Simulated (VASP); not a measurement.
# Ti3Si in VASP: relaxation of the atoms with PBE

Aim: the relaxation of the atoms of Ti3Si with PBE.

Everything below comes from runs of VASP 6.6.1. Logs are shortened: lines on timing, memory, paths and dates and some standing lists are left out, and cuts for length are marked.

### Step 1. The cell of the first run

The cell holds a slab with vacuum, 4 atoms: a = 2.908 Å, b = 2.908 Å, c = 19.306 Å, α = 90.00°, β = 90.00°, γ = 90.00°.

### Step 2. Relaxation of the atoms, PBE

The input, INCAR:

```
ALGO = Normal
DIPOL = 0.5 0.5 0.364
EDIFF = 1E-7
EDIFFG = -0.025
ENCUT = 450
GGA = PE
GGA_COMPAT = False
IBRION = 2
IDIPOL = 3
ISIF = 2
ISMEAR = 0
LASPH = True
LCHARG = False
LDIPOL = True
LREAL = False
LWAVE = False
NELM = 120
NELMDL = -8
NELMIN = 4
NSW = 36
PREC = Accurate
SIGMA = 0.1
```

The input, KPOINTS:

```
k-points
0
Gamma
  9 9 1
```

The input, POSCAR:

```
Ti3Si
1.0
    2.9075446931      0.0000000000      0.0000000000
    0.0000000000      2.9075446931      0.0000000000
    0.0000000000      0.0000000000     19.3059825779
Ti Si
3 1
Selective dynamics
Direct
    0.5000000000      0.5000000000      0.2071896617  F F F
    0.0000000000      0.0000000000      0.3057583565  F F F
    0.5000000000      0.5000000000      0.4043297225  F F F
    0.6666666667      0.6666666667      0.5371840560  F F T
```

Potentials or basis: VASP PAW PBE potentials, release 64 (Ti_sv, Si).

The run is started by

```
$ cat potpaw_PBE.64/Ti_sv/POTCAR potpaw_PBE.64/Si/POTCAR > POTCAR
$ mpirun -np 1 vasp_std > vasp.out
```

OUTCAR:

```text
EDIFF = 1E-7
   EDIFFG = -0.025
   ENCUT = 450
   GGA = PE
   IBRION = 2
   ISIF = 2
   ISMEAR = 0
   LASPH = True
   LREAL = False
   NELM = 120
   NELMDL = -8
   NELMIN = 4
   NSW = 36
   PREC = Accurate

 ion  position               nearest neighbor table
   1  0.500  0.500  0.207-   2 2.80   2 2.80   2 2.80   2 2.80
   2  0.000  0.000  0.306-   1 2.80   1 2.80   1 2.80   1 2.80   3 2.80   3 2.80   3 2.80   3 2.80

   3  0.500  0.500  0.404-   4 2.65   2 2.80   2 2.80   2 2.80   2 2.80
   4  0.667  0.667  0.537-   3 2.65

  LATTYP: Found a simple tetragonal cell.
 ALAT       =     2.9075446931
 C/A-ratio  =     6.6399607283

  Lattice vectors:

 A1 = (   2.9075446931,   0.0000000000,   0.0000000000)
 A2 = (   0.0000000000,   2.9075446931,   0.0000000000)
 A3 = (   0.0000000000,   0.0000000000,  19.3059825779)

Analysis of symmetry for initial positions (statically):
=====================================================================
 Subroutine PRICEL returns:
 Original cell was already a primitive cell.

 Routine SETGRP: Setting up the symmetry group for a
 simple tetragonal supercell.

 Subroutine GETGRP returns: Found  2 space group operations
 (whereof  2 operations were pure point group operations)
 out of a pool of 16 trial point group operations.

The static configuration has the point symmetry C_1h.

Analysis of symmetry for dynamics (positions and initial velocities):
=====================================================================
 Subroutine PRICEL returns:
 Original cell was already a primitive cell.

 Routine SETGRP: Setting up the symmetry group for a
 simple tetragonal supercell.

 Subroutine GETGRP returns: Found  2 space group operations
 (whereof  2 operations were pure point group operations)
 out of a pool of 16 trial point group operations.

The dynamic configuration has the point symmetry C_1h.

Analysis of constrained symmetry for selective dynamics:
=====================================================================
 Subroutine PRICEL returns:
 Original cell was already a primitive cell.

 Routine SETGRP: Setting up the symmetry group for a
 simple tetragonal supercell.

 Subroutine GETGRP returns: Found  2 space group operations
 (whereof  2 operations were pure point group operations)
[... 117 lines left out ...]
   NUPDOWN=      -1.0000    fix difference up-down
   EMIN   =  10.00;   EMAX   =-10.00  energy-range for DOS
   EFERMI =   0.00;   METHOD = LEGACY
   ISMEAR =     0;   SIGMA  =   0.10  broadening in eV -4-tet -1-fermi 0-gaus
   EFERMI_NEDOS =   21; number of points for ismear=-14 and -15
   IALGO  =     38    algorithm
   IMIX   =      4    mixing-type and parameters
     AMIX     =   0.40;   BMIX     =  1.00
     AMIX_MAG =   1.60;   BMIX_MAG =  1.00
  volume/ion in A,a.u.               =      40.80       275.35
  Fermi-wavevector in a.u.,A,eV,Ry     =   1.024503  1.936030 14.280764  1.049607
  Thomas-Fermi vector in A             =   2.158294
   LORBIT       =      0    0 simple, 1 ext, 2 COOP (PROOUT), +10 PAW based schemes
   GGA     = PE    functional components
   LHFCALC =     F    Hartree Fock is set to
   AEXX    =    0.0000 exact exchange contribution
   IVDW    =     0    specifies the selected vdW correction
   LEPSILON=     F    determine dielectric tensor
   LRPA    =     F    only Hartree local field effects (RPA)
 conjugate gradient relaxation of ions
 non-spin polarized calculation
 Gauss-broadening in eV      SIGMA  =   0.10
  energy-cutoff  :      450.00
  volume of cell :      163.21
 maximum number of plane-waves:      3564
   NGX = 11   NGY = 11   NGZ = 67

 dipolmoment           0.000000      0.000000     -0.272544 electrons x Angstroem

--------------------------------------- Ionic step        1  -------------------------------------------

 number of electron      40.0000033 magnetization

 Free energy of the ion-electron system (eV)
  ---------------------------------------------------
  ext. energy  EPLUGINS =         0.00000000
  ---------------------------------------------------
  free energy    TOTEN  =       -26.66715898 eV

  energy without entropy =      -26.62333172  energy(sigma->0) =      -26.64524535

------------------------ aborting loop because EDIFF is reached ----------------------------------------

  FORCE on cell =-STRESS in cart. coord.  units (eV):
  Direction    XX          YY          ZZ          XY          YZ          ZX
  --------------------------------------------------------------------------------------
  -------------------------------------------------------------------------------------
  Total       -3.8675515     -3.8675515      0.3703964      0.2982428      0.7006993      0.7006998
  in kB      -37.9666235    -37.9666235      3.6360738      2.9277621      6.8785608      6.8785651
  external PRESSURE =     -24.0990577 kB  Pullay stress =       0.0000000 kB
[... 63 lines left out ...]
--------------------------------------- Ionic step        3  -------------------------------------------

 number of electron      40.0000032 magnetization

 dipolmoment           0.000000      0.000000      0.065360 electrons x Angstroem

 Free energy of the ion-electron system (eV)
  ---------------------------------------------------
  ext. energy  EPLUGINS =         0.00000000
  ---------------------------------------------------
  free energy    TOTEN  =       -26.66788244 eV

  energy without entropy =      -26.62403097  energy(sigma->0) =      -26.64595670

 E-fermi :   0.9529     XC(G=0):  -5.8467

 val. band max:        0.9419018170   @ k =   0.0000   0.0000   0.0000
 cond. band min:       0.9544648081   @ k =   0.4444   0.0000   0.0000
 fundamental gap:      0.0125629911
 Fermi energy:         0.9529422785

 k-point     1 :       0.0000    0.0000    0.0000
  band No.  band energies     occupation
      1     -55.8560      2.00000
      2     -55.7441      2.00000
      3     -55.4396      2.00000
      4     -32.2892      2.00000
      5     -32.0747      2.00000
      6     -31.8984      2.00000
[... 637 lines left out ...]
     23       2.3985      0.00000
     24       3.1069      0.00000

 [... further k-points ...]

------------------------ aborting loop because EDIFF is reached ----------------------------------------

 vacuum level on the upper side and lower side of the slab       (xc-potential included)         0.506        -0.933

  FORCE on cell =-STRESS in cart. coord.  units (eV):
  Direction    XX          YY          ZZ          XY          YZ          ZX
  --------------------------------------------------------------------------------------
  -------------------------------------------------------------------------------------
  Total       -3.8465678     -3.8465678      0.5160764      0.3030363      0.7230219      0.7230223
  in kB      -37.7606332    -37.7606332      5.0661710      2.9748189      7.0976952      7.0976991
  external PRESSURE =     -23.4850318 kB  Pullay stress =       0.0000000 kB
[... 19 lines left out ...]
  FREE ENERGIE OF THE ION-ELECTRON SYSTEM (eV)
  ---------------------------------------------------
  free  energy   TOTEN  =       -26.6678824389 eV

  energy  without entropy=      -26.6240309651  energy(sigma->0) =      -26.64595670

 reached required accuracy - stopping structural energy minimisation

 vacuum level on the upper side and lower side of the slab         5.931         4.458
```

OSZICAR:

```text
N       E                     dE             d eps       ncg     rms          rms(c)
DAV:   1     0.398183196957E+03    0.39818E+03   -0.20702E+04  1400   0.149E+03
DAV:   2     0.244067424716E+02   -0.37378E+03   -0.37156E+03  1320   0.461E+02
[... 51 lines left out ...]
DAV:  10    -0.266678817377E+02   -0.18798E-06   -0.42849E-08  1136   0.168E-03    0.213E-04
DAV:  11    -0.266678818734E+02   -0.13567E-06   -0.15410E-08  1080   0.960E-04    0.160E-04
DAV:  12    -0.266678821931E+02   -0.31973E-06   -0.27297E-08  1040   0.670E-04    0.848E-05
DAV:  13    -0.266678823094E+02   -0.11623E-06   -0.84138E-09   992   0.457E-04    0.504E-05
DAV:  14    -0.266678824221E+02   -0.11273E-06   -0.16219E-08  1008   0.374E-04    0.385E-05
DAV:  15    -0.266678824389E+02   -0.16849E-07   -0.29054E-09   984   0.262E-04
   3 F= -.26667882E+02 E0= -.26645957E+02  d E =-.723459E-03
```

Wall time 4.5 min (1 thread of AMD EPYC 7R13 (Zen 3), shared host); peak memory 0.23 GiB.

What came out:

```yaml
Free_energy: -26.6679 eV
Energy_gained_by_relaxing: 0.2 meV/atom
Ionic_steps: 3
Band_gap_on_the_k_mesh: zero (bands 20 and 21 overlap by 0.19 eV)
```

Step by step:
| step | energy change (eV) | largest force on free atoms (eV/Å) | pressure (GPa) |
| --- | --- | --- | --- |
| 1 | 0.0000 | 0.0756 | -2.41 |
| 2 | -0.0003 | 0.0626 | -2.40 |
| 3 | -0.0007 | 0.0229 | -2.35 |

Final structure:
```xyz
4
Lattice="2.9075 0.0000 0.0000 0.0000 2.9075 0.0000 0.0000 0.0000 19.3060" Properties=species:S:1:pos:R:3 pbc="T T T"
Ti    1.4538    1.4538    4.0000
Ti    0.0000    0.0000    5.9030
Ti    1.4538    1.4538    7.8060
Si    1.9384    1.9384   10.3563
```

Levels at points of the mesh, in eV from the Fermi level:
| k point | band 18 | band 19 | band 20 | band 21 | band 22 | band 23 |
| --- | --- | --- | --- | --- | --- | --- |
| (0.00, 0.00, 0.00) | -1.60 | -0.59 | -0.01 | 0.76 | 1.09 | 1.09 |
